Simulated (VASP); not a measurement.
# Ni (Fm-3m) in VASP: notebook

Ni is run at these levels: r2SCAN; tasks: single point.

Program: VASP 6.6.1. These are calculated values, not measurements. Logs are shortened: lines on timing, memory, paths and dates and some standing lists are left out, and cuts for length are marked.

## Step 1: The cell of the first run

It takes space group Fm-3m (No. 225, cubic). Conventional cell: a = 3.538 Å, b = 3.538 Å, c = 3.538 Å, α = 90.00°, β = 90.00°, γ = 90.00°. Ni (site symmetry m-3m) has 12 Ni at 2.50 Å within 3.3 Å.

## Step 2: Single point, r2SCAN, collinear spin, ferromagnetic start

POSCAR reads:

```
Ni
1.0
    0.0000000000      1.7692000000      1.7692000000
    1.7692000000      0.0000000000      1.7692000000
    3.5384000000      3.5384000000      0.0000000000
Ni
2
Direct
    0.0000000000      0.0000000000      0.0000000000
    0.0000000000      0.0000000000      0.5000000000
```

INCAR.step1 reads:

```
SYSTEM = Ni
PREC     = Accurate       ! precision mode
ENCUT    = 660            ! plane-wave cutoff, eV
ISMEAR   = -1             ! smearing method
SIGMA    = 0.05           ! smearing width, eV
LREAL    = .FALSE.        ! projectors in reciprocal space
LASPH    = .TRUE.         ! aspherical terms in the spheres
NELM     = 200            ! most SCF steps
ISPIN    = 2              ! spin polarisation
MAGMOM   = 0.4 0.4        ! initial moments
LMAXMIX  = 4              ! l up to which the mixer works
NBANDS   = 21             ! bands
GGA      = PE             ! functional
ALGO     = Normal         ! electronic algorithm
EDIFF    = 1E-5           ! SCF threshold, eV
LWAVE    = .TRUE.         ! write WAVECAR
LCHARG   = .FALSE.        ! write CHGCAR
GGA_COMPAT= .FALSE.
```

INCAR.step2 reads:

```
SYSTEM = Ni
PREC     = Accurate       ! precision mode
ENCUT    = 660            ! plane-wave cutoff, eV
EDIFF    = 1E-6           ! SCF threshold, eV
ISMEAR   = -1             ! smearing method
SIGMA    = 0.05           ! smearing width, eV
LREAL    = .FALSE.        ! projectors in reciprocal space
LASPH    = .TRUE.         ! aspherical terms in the spheres
NELM     = 200            ! most SCF steps
ALGO     = Normal         ! electronic algorithm
ISIF     = 2              ! what is computed and relaxed
LWAVE    = .FALSE.        ! write WAVECAR
LCHARG   = .TRUE.         ! write CHGCAR
ISPIN    = 2              ! spin polarisation
MAGMOM   = 0.4 0.4        ! initial moments
LORBIT   = 11             ! projections on sites
LMAXMIX  = 4              ! l up to which the mixer works
METAGGA  = R2SCAN         ! meta-GGA
LMIXTAU  = .TRUE.       
LELF     = .TRUE.         ! ELF
LVHAR    = .TRUE.       
NBANDS   = 21             ! bands
ISTART   = 1            
GGA_COMPAT= .FALSE.
```

KPOINTS reads:

```
regular mesh
0
G
  14 14 7
  0 0 0
```

Potentials or basis: VASP PAW PBE potentials, release 64 (Ni).

Launch:

```bash
$ cat potpaw_PBE.64/Ni/POTCAR > POTCAR
$ cp INCAR.step1 INCAR
$ mpirun -np 1 vasp_std > vasp.out
$ cp INCAR.step2 INCAR
$ mpirun -np 1 vasp_std > vasp.out
```

OUTCAR:

```text
SYSTEM = Ni
   PREC = Accurate
   ENCUT = 660
   EDIFF = 1E-6
   ISMEAR = -1
   LREAL = .FALSE.
   LASPH = .TRUE.
   NELM = 200
   ISIF = 2
   ISPIN = 2
   LORBIT = 11
   METAGGA = R2SCAN
   ISTART = 1

 ion  position               nearest neighbor table
   1  0.000  0.000  0.000-   2 2.50   2 2.50   2 2.50   2 2.50   2 2.50   2 2.50
   2  0.000  0.000  0.500-   1 2.50   1 2.50   1 2.50   1 2.50   1 2.50   1 2.50

  LATTYP: Found a trigonal (rhomboedric) cell.
 ALAT       =     4.3336372529
 COS(alpha) =     0.8333333333

  Lattice vectors:

 A1 = (   3.5384000000,   1.7692000000,  -1.7692000000)
 A2 = (   1.7692000000,   1.7692000000,  -3.5384000000)
 A3 = (   1.7692000000,   3.5384000000,  -1.7692000000)

Analysis of symmetry for initial positions (statically):
=====================================================================
 Subroutine PRICEL returns following result:

  LATTYP: Found a face centered cubic cell.
 ALAT       =     3.5384000000
[... 12 lines left out ...]
 Subroutine GETGRP returns: Found 12 space group operations
 (whereof 12 operations were pure point group operations)
 out of a pool of 12 trial point group operations.

The static configuration has the point symmetry D_3d.

Analysis of symmetry for dynamics (positions and initial velocities):
=====================================================================
 Subroutine PRICEL returns following result:

  LATTYP: Found a face centered cubic cell.
 ALAT       =     3.5384000000
[... 12 lines left out ...]
 Subroutine GETGRP returns: Found 12 space group operations
 (whereof 12 operations were pure point group operations)
 out of a pool of 12 trial point group operations.

The dynamic configuration has the point symmetry D_3d.

Analysis of structural, dynamic, and magnetic symmetry:
=====================================================================
 Subroutine PRICEL returns following result:

  LATTYP: Found a face centered cubic cell.
 ALAT       =     3.5384000000
[... 12 lines left out ...]
 Subroutine GETGRP returns: Found 12 space group operations
 (whereof 12 operations were pure point group operations)
 out of a pool of 12 trial point group operations.

The overall configuration has the point symmetry D_3d.

 Subroutine INISYM returns: Found 12 space group operations
 (whereof 12 operations are pure point group operations),
 and found     2 'primitive' translations

----------------------------------------------------------------------------------------

                                     Primitive cell

  volume of cell :      11.0754

  direct lattice vectors                    reciprocal lattice vectors
     0.000000000  1.769200000  1.769200000    -0.282613611  0.282613611  0.282613611
     1.769200000  0.000000000  1.769200000     0.282613611 -0.282613611  0.282613611
     1.769200000  1.769200000  0.000000000     0.282613611  0.282613611 -0.282613611

[... 128 lines left out ...]
   IVDW    =     0    specifies the selected vdW correction
   LEPSILON=     F    determine dielectric tensor
   LRPA    =     F    only Hartree local field effects (RPA)
 spin polarized calculation
  energy-cutoff  :      660.00
  volume of cell :       22.15
 maximum number of plane-waves:       878
 NGX is ok and might be reduce to    24

 number of electron      20.0000005 magnetization       1.5037264

 Free energy of the ion-electron system (eV)
  ---------------------------------------------------
  ext. energy  EPLUGINS =         0.00000000
  ---------------------------------------------------
  free energy    TOTEN  =       -23.86667080 eV

  energy without entropy =      -23.84451248  energy(sigma->0) =      -23.85559164

 E-fermi :   9.0884     XC(G=0): -14.2661

 val. band max:        9.0445343593   @ k =   0.3571   0.1429   0.0000
 cond. band min:       9.1067881032   @ k =  -0.0714  -0.2857   0.1429
 fundamental gap:      0.0622537439
 Fermi energy:         9.0884016082

 spin component 1

 k-point     1 :       0.0000    0.0000    0.0000
  band No.  band energies     occupation
      1      -0.2022      1.00000
      2       3.8738      1.00000
      3       6.1467      1.00000
      4       6.1468      1.00000
      5       6.1468      1.00000
      6       6.2355      1.00000
[... 565 lines left out ...]
     20      36.3698      0.00000
     21      39.2573      0.00000

 [... further k-points ...]

 spin component 2

 k-point     1 :       0.0000    0.0000    0.0000
  band No.  band energies     occupation
      1      -0.4701      1.00000
      2       4.5782      1.00000
      3       7.1826      1.00000
      4       7.1826      1.00000
      5       7.5335      1.00000
      6       7.5335      1.00000
[... 565 lines left out ...]
     20      36.5086      0.00000
     21      39.4529      0.00000

 [... further k-points ...]

------------------------ aborting loop because EDIFF is reached ----------------------------------------

  FORCE on cell =-STRESS in cart. coord.  units (eV):
  Direction    XX          YY          ZZ          XY          YZ          ZX
  --------------------------------------------------------------------------------------
  -------------------------------------------------------------------------------------
  Total       -1.3323761     -1.3323761     -1.3323761      0.0004035     -0.0004035     -0.0004035
  in kB      -96.3710587    -96.3710587    -96.3710587      0.0291856     -0.0291856     -0.0291856
  external PRESSURE =     -96.3710587 kB  Pullay stress =       0.0000000 kB

 VOLUME and BASIS-vectors are now :
 -----------------------------------------------------------------------------
  energy-cutoff  :      660.00
  volume of cell :       22.15
      direct lattice vectors                 reciprocal lattice vectors
     0.000000000  1.769200000  1.769200000    -0.282613611  0.282613611  0.282613611
     1.769200000  0.000000000  1.769200000     0.282613611 -0.282613611  0.282613611
     3.538400000  3.538400000  0.000000000     0.141306805  0.141306805 -0.141306805

 POSITION                                       TOTAL-FORCE (eV/Angst)
 -----------------------------------------------------------------------------------
      0.00000      0.00000      0.00000         0.000000      0.000000     -0.000000
      1.76920      1.76920      0.00000        -0.000000     -0.000000      0.000000
 -----------------------------------------------------------------------------------
    total drift:                                0.000000      0.000000     -0.000000

  FREE ENERGIE OF THE ION-ELECTRON SYSTEM (eV)
  ---------------------------------------------------
  free  energy   TOTEN  =       -23.8666708007 eV

  energy  without entropy=      -23.8445124828  energy(sigma->0) =      -23.85559164

 total charge

# of ion       s       p       d       tot
------------------------------------------
    1        0.507   0.503   8.303   9.313
    2        0.507   0.503   8.303   9.313
--------------------------------------------------
tot          1.015   1.006  16.605  18.625

 magnetization (x)

# of ion       s       p       d       tot
------------------------------------------
    1       -0.009  -0.044   0.832   0.779
    2       -0.009  -0.044   0.832   0.779
--------------------------------------------------
tot         -0.019  -0.087   1.664   1.557
```

OSZICAR.step1:

```text
N       E                     dE             d eps       ncg     rms          rms(c)
DAV:   1     0.108213294688E+03    0.10821E+03   -0.10019E+04 13176   0.155E+03
DAV:   2    -0.614196195672E+01   -0.11436E+03   -0.10554E+03 12351   0.260E+02
DAV:   3    -0.128750064552E+02   -0.67330E+01   -0.64198E+01 13823   0.704E+01
DAV:   4    -0.129701675323E+02   -0.95161E-01   -0.95046E-01 13629   0.780E+00
DAV:   5    -0.129731325756E+02   -0.29650E-02   -0.29648E-02 13864   0.140E+00    0.138E+01
DAV:   6    -0.116694504697E+02    0.13037E+01   -0.77610E+00 14312   0.583E+01    0.869E+00
DAV:   7    -0.109775790924E+02    0.69187E+00   -0.17499E+00 14172   0.242E+01    0.264E+00
DAV:   8    -0.109508037637E+02    0.26775E-01   -0.17115E-02 16185   0.174E+00    0.124E+00
DAV:   9    -0.109462253313E+02    0.45784E-02   -0.99140E-04 18846   0.413E-01    0.407E-01
DAV:  10    -0.109452068478E+02    0.10185E-02   -0.87442E-05 17964   0.159E-01    0.180E-01
DAV:  11    -0.109450916780E+02    0.11517E-03   -0.12782E-04 17185   0.209E-01    0.295E-02
DAV:  12    -0.109450858491E+02    0.58290E-05   -0.92015E-06 10518   0.372E-02
   1 F= -.10945086E+02 E0= -.10928748E+02  d E =-.326748E-01  mag=     1.2060
```

Run time: 18 min. Hardware: 1 thread of Oxide Virtual Turin-like, shared host; peak memory 0.25 GiB.

What came out:

```
Free energy                                           : -23.8667 eV
Pressure                                              : -9.6 GPa
Net moment                                            : 1.50 μB per cell
Site moments                                          : Ni +0.78 μB
Valence electrons inside the program's atomic spheres : Ni 9.31
```

Caveat: the cell stands under tension; the PAW data sets were made with another functional, which shifts forces and pressure a little.

## Step 3: Single point, r2SCAN, collinear spin, ferromagnetic start

POSCAR is that of step 2.

INCAR.step1 reads:

```
SYSTEM = Ni
  ALGO = Normal
  EDIFF = 1E-5
  ENCUT = 660
  GGA = PE
  GGA_COMPAT = .FALSE.
  ISMEAR = -1
  ISPIN = 2
  LASPH = .TRUE.
  LCHARG = .FALSE.
  LMAXMIX = 4
  LREAL = .FALSE.
  LWAVE = .TRUE.
  MAGMOM = 2 2
  NBANDS = 21
  NELM = 200
  PREC = Accurate
  SIGMA = 0.05
```

INCAR.step2 reads:

```
SYSTEM = Ni
  ALGO = Normal
  EDIFF = 1E-6
  ENCUT = 660
  GGA_COMPAT = .FALSE.
  ISIF = 2
  ISMEAR = -1
  ISPIN = 2
  ISTART = 1
  LASPH = .TRUE.
  LCHARG = .FALSE.
  LMAXMIX = 4
  LMIXTAU = .TRUE.
  LORBIT = 11
  LREAL = .FALSE.
  LWAVE = .FALSE.
  MAGMOM = 2 2
  METAGGA = R2SCAN
  NBANDS = 21
  NELM = 200
  PREC = Accurate
  SIGMA = 0.05
```

KPOINTS reads:

```
k-points
0
G
  14 14 7
  0 0 0
```

Potentials or basis: VASP PAW PBE potentials, release 64 (Ni).

Launch:

```bash
$ cat potpaw_PBE.64/Ni/POTCAR > POTCAR
$ cp INCAR.step1 INCAR
$ mpirun -np 1 vasp_std > vasp.out
$ cp INCAR.step2 INCAR
$ mpirun -np 1 vasp_std > vasp.out
```

It took 17 min on 1 thread of Oxide Virtual Turin-like, shared host; peak memory 0.25 GiB.

It converged, with:

```yaml
Free_energy: -23.8667 eV
Pressure: -9.6 GPa
Net_moment: 1.50 μB per cell
Site_moments: Ni +0.78 μB
Valence_electrons_inside_the_program's_atomic_spheres: Ni 9.31
```

Levels at points of the mesh, in eV from the Fermi level:
Spin up:
```csv
k point,band 7,band 8,band 9,band 10,band 11,band 12,band 13,band 14,band 15,band 16
"(0.00, 0.00, 0.00)",-2.85,-1.67,-1.67,-1.11,-1.11,-0.38,5.48,22.82,24.37,25.29
"(0.50, 0.00, 0.00)",-1.11,-1.04,-1.04,-0.98,-0.38,2.46,5.48,9.17,15.22,15.22
```
Spin down:
```
           k point  band 6  band 7  band 8  band 9  band 10  band 11  band 12  band 13
(0.00, 0.00, 0.00)   -1.55   -1.55   -0.90   -0.90    -0.62     0.18     0.18     6.20
(0.50, 0.00, 0.00)   -0.62   -0.17    0.18    0.18     0.55     0.55     2.19     6.20
```

Caveat: the cell stands under tension; the PAW data sets were made with another functional, which shifts forces and pressure a little.
